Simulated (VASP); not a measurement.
# NbPdSe4 (P-3m1) in VASP: further runs

NbPdSe4 is run at these levels: PBE; tasks: single point, relaxation of cell and atoms.

Program: VASP 6.6.1. These are calculated values, not measurements. Logs are shortened: lines on timing, memory, paths and dates and some standing lists are left out, and cuts for length are marked.

### Step 1. The cell of the first run

Symmetry: P-3m1, No. 164, trigonal system. Conventional cell: a = 3.623 Å, b = 3.623 Å, c = 13.125 Å, α = 90.00°, β = 90.00°, γ = 120.00°. Nb (site symmetry -3m) has 6 Se at 2.63 Å and 6 Nb at 3.62 Å within 3.7 Å. Within 3.3 Å of Pd (site symmetry -3m) lie 6 Se at 2.50 Å. Se (site symmetry 3m) has 3 Pd at 2.50 Å within 3.3 Å. Se (site symmetry 3m) has 3 Nb at 2.63 Å and 9 Se at 3.62 to 3.83 Å within 3.9 Å.

The cell was generated, and may not be a known phase.

### Step 2. Single point, PBE

INCAR

```
SYSTEM = NbPdSe4
ALGO = Normal
EDIFF = 1E-6
ENCUT = 520
GGA = PE
ISIF = 2
ISMEAR = 0
LASPH = .True.
LCHARG = .True.
LELF = .True.
LREAL = .False.
LVHAR = .True.
LWAVE = .False.
NBANDS = 32
NELM = 80
PREC = Accurate
SIGMA = 0.1
```

KPOINTS

```
k-points
0
Gamma
  6 6 2
  0 0 0
```

POSCAR

```
NbPdSe4
1.0
    3.6228099587      0.0000000000      0.0000000000
   -1.8114049794      3.1374454573      0.0000000000
    0.0000000000      0.0000000000     13.1245367312
Nb Pd Se
1 1 4
Direct
    0.0000000000      0.0000000000      0.5000000000
    0.0000000000      0.0000000000      0.0000000000
    0.3333333333      0.6666666667      0.8950587586
    0.3333333333      0.6666666667      0.3779597404
    0.6666666667      0.3333333333      0.6220402596
    0.6666666667      0.3333333333      0.1049412414
```

Potentials or basis: VASP PAW PBE potentials, release 64 (Nb_sv, Pd, Se).

Command:

```bash
> cat potpaw_PBE.64/Nb_sv/POTCAR potpaw_PBE.64/Pd/POTCAR potpaw_PBE.64/Se/POTCAR > POTCAR
> mpirun -np 1 vasp_std > vasp.out
```

OUTCAR:

```text
SYSTEM = NbPdSe4
   EDIFF = 1E-6
   ENCUT = 520
   GGA = PE
   ISIF = 2
   ISMEAR = 0
   LASPH = .True.
   LREAL = .False.
   NELM = 80
   PREC = Accurate

 ion  position               nearest neighbor table
   1  0.000  0.000  0.500-   4 2.63   5 2.63   5 2.63   4 2.63   5 2.63   4 2.63
   2  0.000  0.000  0.000-   3 2.50   6 2.50   6 2.50   3 2.50   6 2.50   3 2.50
   3  0.333  0.667  0.895-   2 2.50   2 2.50   2 2.50
   4  0.333  0.667  0.378-   1 2.63   1 2.63   1 2.63
   5  0.667  0.333  0.622-   1 2.63   1 2.63   1 2.63
   6  0.667  0.333  0.105-   2 2.50   2 2.50   2 2.50

  LATTYP: Found a hexagonal cell.
 ALAT       =     3.6228099587
 C/A-ratio  =     3.6227505392

  Lattice vectors:

 A1 = (   3.6228099587,   0.0000000000,   0.0000000000)
 A2 = (  -1.8114049794,   3.1374454573,   0.0000000000)
 A3 = (   0.0000000000,   0.0000000000,  13.1245367312)

Analysis of symmetry for initial positions (statically):
=====================================================================
 Subroutine PRICEL returns:
 Original cell was already a primitive cell.

 Routine SETGRP: Setting up the symmetry group for a
 hexagonal supercell.

 Subroutine GETGRP returns: Found 12 space group operations
 (whereof 12 operations were pure point group operations)
 out of a pool of 24 trial point group operations.

The static configuration has the point symmetry D_3d.

Analysis of symmetry for dynamics (positions and initial velocities):
=====================================================================
 Subroutine PRICEL returns:
 Original cell was already a primitive cell.

 Routine SETGRP: Setting up the symmetry group for a
 hexagonal supercell.

 Subroutine GETGRP returns: Found 12 space group operations
 (whereof 12 operations were pure point group operations)
 out of a pool of 24 trial point group operations.

The dynamic configuration has the point symmetry D_3d.

 Subroutine INISYM returns: Found 12 space group operations
 (whereof 12 operations are pure point group operations),
 and found     1 'primitive' translations

----------------------------------------------------------------------------------------

                                     Primitive cell

  volume of cell :     149.1783

  direct lattice vectors                    reciprocal lattice vectors
     3.622809959  0.000000000  0.000000000     0.276028832  0.159365320  0.000000000
    -1.811404979  3.137445457  0.000000000     0.000000000  0.318730640  0.000000000
     0.000000000  0.000000000 13.124536731     0.000000000  0.000000000  0.076193166

  length of vectors
     3.622809959  3.622809959 13.124536731     0.318730640  0.318730640  0.076193166

  position of ions in fractional coordinates (direct lattice)
     0.000000000  0.000000000  0.500000000
     0.000000000  0.000000000  0.000000000
     0.333333333  0.666666667  0.895058759
     0.333333333  0.666666667  0.377959740
     0.666666667  0.333333333  0.622040260
     0.666666667  0.333333333  0.104941241

  ion indices of the primitive-cell ions
   primitive index   ion index
                 1           1
                 2           2
                 3           3
                 4           4
                 5           5
                 6           6

----------------------------------------------------------------------------------------

 KPOINTS: k-points

Automatic generation of k-mesh.
 Grid dimensions read from file:
 generate k-points for:    6    6    2

 Generating k-lattice:

  Cartesian coordinates                     Fractional coordinates (reciprocal lattice)
     0.046004805  0.026560887  0.000000000     0.166666667  0.000000000  0.000000000
     0.000000000  0.053121773  0.000000000     0.000000000  0.166666667  0.000000000
     0.000000000  0.000000000  0.038096583     0.000000000  0.000000000  0.500000000

  Length of vectors
     0.053121773  0.053121773  0.038096583

  Shift w.r.t. Gamma in fractional coordinates (k-lattice)
     0.000000000  0.000000000  0.000000000

 Subroutine IBZKPT returns following result:
 ===========================================

 Found     14 irreducible k-points:

 Following reciprocal coordinates:
            Coordinates               Weight
  0.000000  0.000000  0.000000      1.000000
  0.166667  0.000000  0.000000      6.000000
  0.333333  0.000000  0.000000      6.000000
  0.500000  0.000000  0.000000      3.000000
  0.166667  0.166667  0.000000      6.000000
  0.333333  0.166667  0.000000     12.000000
  0.333333  0.333333  0.000000      2.000000
  0.000000  0.000000  0.500000      1.000000
  0.166667  0.000000  0.500000      6.000000
  0.333333  0.000000  0.500000      6.000000
  0.500000  0.000000  0.500000      3.000000
  0.166667  0.166667  0.500000      6.000000
  0.333333  0.166667  0.500000     12.000000
  0.333333  0.333333  0.500000      2.000000
   k-points           NKPTS =     14   k-points in BZ     NKDIM =     14   number of bands    NBANDS=     32
   number of dos      NEDOS =    301   number of ions     NIONS =      6
   total plane-waves  NPLWV =  76832
   dimension x,y,z NGX =    28 NGY =   28 NGZ =   98
   dimension x,y,z NGXF=    56 NGYF=   56 NGZF=  196
   ions per type =               1   1   4
   NGX,Y,Z   is equivalent  to a cutoff of  12.85, 12.85, 12.41 a.u.
   NGXF,Y,Z  is equivalent  to a cutoff of  25.70, 25.70, 24.83 a.u.
 SYSTEM =  NbPdSe4
   PREC   = accura    normal or accurate (medium, high low for compatibility)
   ISTART =      0    job   : 0-new  1-cont  2-samecut
   ICHARG =      2    charge: 1-file 2-atom 10-const
   ISPIN  =      1    spin polarized calculation?
   LNONCOLLINEAR =      F non collinear calculations
   LSORBIT =      F    spin-orbit coupling
   LASPH  =      T    aspherical Exc in radial PAW
   ENCUT  =  520.0 eV  38.22 Ry    6.18 a.u.   6.74  6.74 24.40*2*pi/ulx,y,z
   NELM   =     80;   NELMIN=  2; NELMDL= -5     # of ELM steps
   EDIFF  = 0.1E-05   stopping-criterion for ELM
   LREAL  =      F    real-space projection
   EDIFFG = 0.1E-04   stopping-criterion for IOM
   NSW    =      0    number of steps for IOM
   IBRION =     -1    ionic relax: 0-MD 1-quasi-New 2-CG
   NFREE  =      0    steps in history (QN), initial steepest desc. (CG)
   ISIF   =      2    stress and relaxation
   ISYM   =      2    0-nonsym 1-usesym 2-fastsym
   POTIM  = 0.5000    time-step for ionic-motion
   TEBEG  =    0.0;   TEEND  =   0.0 temperature during run
   PSTRESS=    0.0 pullay stress
   NELECT =      47.0000    total number of electrons
   NUPDOWN=      -1.0000    fix difference up-down
   EMIN   =  10.00;   EMAX   =-10.00  energy-range for DOS
   EFERMI =   0.00;   METHOD = LEGACY
   ISMEAR =     0;   SIGMA  =   0.10  broadening in eV -4-tet -1-fermi 0-gaus
   EFERMI_NEDOS =   21; number of points for ismear=-14 and -15
   IALGO  =     38    algorithm
   IMIX   =      4    mixing-type and parameters
     AMIX     =   0.40;   BMIX     =  1.00
     AMIX_MAG =   1.60;   BMIX_MAG =  1.00
  volume/ion in A,a.u.               =      24.86       167.78
  Fermi-wavevector in a.u.,A,eV,Ry     =   1.113967  2.105092 16.883766  1.240922
  Thomas-Fermi vector in A             =   2.250557
   LORBIT       =      0    0 simple, 1 ext, 2 COOP (PROOUT), +10 PAW based schemes
   GGA     = PE    functional components
   LHFCALC =     F    Hartree Fock is set to
   AEXX    =    0.0000 exact exchange contribution
   IVDW    =     0    specifies the selected vdW correction
   LEPSILON=     F    determine dielectric tensor
   LRPA    =     F    only Hartree local field effects (RPA)
 non-spin polarized calculation
 Gauss-broadening in eV      SIGMA  =   0.10
  energy-cutoff  :      520.00
  volume of cell :      149.18
 maximum number of plane-waves:      4057
 NGX is ok and might be reduce to    28

 number of electron      46.9999999 magnetization

 Free energy of the ion-electron system (eV)
  ---------------------------------------------------
  ext. energy  EPLUGINS =         0.00000000
  ---------------------------------------------------
  free energy    TOTEN  =       -32.57756662 eV

  energy without entropy =      -32.56774597  energy(sigma->0) =      -32.57265630

 E-fermi :   4.3734     XC(G=0):  -9.4210

 val. band max:        4.2342538739   @ k =   0.1667   0.0000   0.5000
 cond. band min:       4.4484150866   @ k =   0.1667   0.1667   0.0000
 fundamental gap:      0.2141612127
 Fermi energy:         4.3734025546

 k-point     1 :       0.0000    0.0000    0.0000
  band No.  band energies     occupation
      1     -51.5304      2.00000
      2     -27.5401      2.00000
      3     -27.5401      2.00000
      4     -27.5024      2.00000
      5     -10.0840      2.00000
      6      -9.5414      2.00000
[... 24 lines left out ...]
     31       8.8482      0.00000
     32       9.5000      0.00000

 k-point     2 :       0.1667    0.0000    0.0000
  band No.  band energies     occupation
      1     -51.5275      2.00000
      2     -27.5806      2.00000
      3     -27.5493      2.00000
      4     -27.4935      2.00000
      5      -9.8133      2.00000
      6      -9.2732      2.00000
[... 24 lines left out ...]
     31      10.1169      0.00000
     32      10.6731      0.00000

 k-point     3 :       0.3333    0.0000    0.0000
  band No.  band energies     occupation
      1     -51.5217      2.00000
      2     -27.6606      2.00000
      3     -27.5675      2.00000
      4     -27.4757      2.00000
      5      -9.1658      2.00000
      6      -8.7151      2.00000
[... 24 lines left out ...]
     31       9.6225      0.00000
     32      10.1271      0.00000

 k-point     4 :       0.5000    0.0000    0.0000
  band No.  band energies     occupation
      1     -51.5188      2.00000
      2     -27.7001      2.00000
      3     -27.5766      2.00000
      4     -27.4668      2.00000
      5      -8.7158      2.00000
      6      -8.6003      2.00000
[... 304 lines left out ...]
     31      10.8414      0.00000
     32      11.1742      0.00000

 k-point    13 :       0.3333    0.1667    0.5000
  band No.  band energies     occupation
      1     -51.5188      2.00000
      2     -27.6794      2.00000
      3     -27.5977      2.00000
      4     -27.4669      2.00000
      5      -8.7681      2.00000
      6      -8.5590      2.00000
[... 24 lines left out ...]
     31       9.8344      0.00000
     32      10.4382      0.00000

 k-point    14 :       0.3333    0.3333    0.5000
  band No.  band energies     occupation
      1     -51.5174      2.00000
      2     -27.6508      2.00000
      3     -27.6508      2.00000
      4     -27.4625      2.00000
      5      -8.5469      2.00000
      6      -8.5469      2.00000
[... 24 lines left out ...]
     31      10.1972      0.00000
     32      10.5923      0.00000

------------------------ aborting loop because EDIFF is reached ----------------------------------------

  FORCE on cell =-STRESS in cart. coord.  units (eV):
  Direction    XX          YY          ZZ          XY          YZ          ZX
  --------------------------------------------------------------------------------------
  -------------------------------------------------------------------------------------
  Total        0.0197424      0.0197424      0.0104300     -0.0000000      0.0000000     -0.0000000
  in kB        0.2120337      0.2120337      0.1120182     -0.0000000      0.0000000     -0.0000000
  external PRESSURE =       0.1786952 kB  Pullay stress =       0.0000000 kB

 VOLUME and BASIS-vectors are now :
 -----------------------------------------------------------------------------
  energy-cutoff  :      520.00
  volume of cell :      149.18
      direct lattice vectors                 reciprocal lattice vectors
     3.622809959  0.000000000  0.000000000     0.276028832  0.159365320  0.000000000
    -1.811404979  3.137445457  0.000000000     0.000000000  0.318730640  0.000000000
     0.000000000  0.000000000 13.124536731     0.000000000  0.000000000  0.076193166

 POSITION                                       TOTAL-FORCE (eV/Angst)
 -----------------------------------------------------------------------------------
      0.00000      0.00000      6.56227        -0.000000      0.000000      0.000000
      0.00000      0.00000      0.00000        -0.000000      0.000000      0.000000
     -0.00000      2.09163     11.74723        -0.000000      0.000000     -0.003356
     -0.00000      2.09163      4.96055         0.000000      0.000000     -0.009807
      1.81140      1.04582      8.16399         0.000000     -0.000000      0.009807
      1.81140      1.04582      1.37731         0.000000     -0.000000      0.003356
 -----------------------------------------------------------------------------------
    total drift:                                0.000000      0.000000      0.000000

  FREE ENERGIE OF THE ION-ELECTRON SYSTEM (eV)
  ---------------------------------------------------
  free  energy   TOTEN  =       -32.5775666235 eV

  energy  without entropy=      -32.5677459716  energy(sigma->0) =      -32.57265630
```

It took 42 s on 1 thread of Intel Xeon 6975P-C (Granite Rapids), shared host; peak memory 0.28 GiB.

Results:

| Quantity | Value |
| --- | --- |
| Free energy | -32.5776 eV |
| Pressure | 0.0 GPa |
| Largest force | 0.010 eV/Å |
| Band gap on the k mesh | zero (an odd number of electrons rules out a gap without spin polarisation) |

Forces in eV/Å, atoms in the order of the input:
```
Nb   0.000  0.000  0.000
Pd   0.000  0.000  0.000
Se   0.000  0.000 -0.003
Se   0.000  0.000 -0.010
Se   0.000  0.000  0.010
Se   0.000  0.000  0.003
```

Caveat: this functional lacks dispersion, which binds layers or chains, so the pressure and a relaxed spacing across them are unreliable; an odd number of electrons without spin polarisation forces a metal; a magnetic or distorted state may lie lower.

(Continued in part 2 of 2.)

The gap in the log of VASP goes by the Fermi energy; the results here count the filled bands.